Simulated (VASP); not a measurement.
CoSi2:

```
Co Si
1.0
     0.00000    2.65642    2.65642
     2.65642    0.00000    2.65642
     2.65642    2.65642    0.00000
Co Si
1 2
Direct
  0.00000 0.00000 0.00000
  0.75000 0.75000 0.75000
  0.25000 0.25000 0.25000
```

Base run:

| Quantity | Value |
| --- | --- |
| Program | VASP 6.6.1 |
| Functional | PBE |
| Potentials or basis | VASP PAW PBE potentials, release 64 (Co, Si) |
| Cutoff | 600 eV |
| k mesh | 7 × 7 × 7 |
| Occupations | fermi-dirac, width 0.1 eV |
| Spin | no spin polarisation |

Its results: band gap on the k mesh zero (an odd number of electrons rules out a gap without spin polarisation); pressure 4.9 GPa.

Question: The run is repeated on the same cell with these changes: functional from PBE to LDA; potentials or basis from VASP PAW PBE potentials, release 64 (Co, Si) to VASP PAW LDA potentials, release 64 (Co, Si). What comes out?

Answer: Band gap on the k mesh zero (an odd number of electrons rules out a gap without spin polarisation); pressure -4.1 GPa.

Caveats: an odd number of electrons without spin polarisation forces a metal; a magnetic or distorted state may lie lower; the cell stands under pressure (at least some runs); the cell stands under tension (at least some runs).

Wall-clock times with 3 atoms in the input: LDA single point, 14 s; PBE single point, 18 s. They ran on one MPI rank of Intel Xeon 8481C. Launch command: `mpirun -np 1 vasp_std > vasp.out`. This isn't a like-for-like benchmark. The hosts were shared with other jobs.
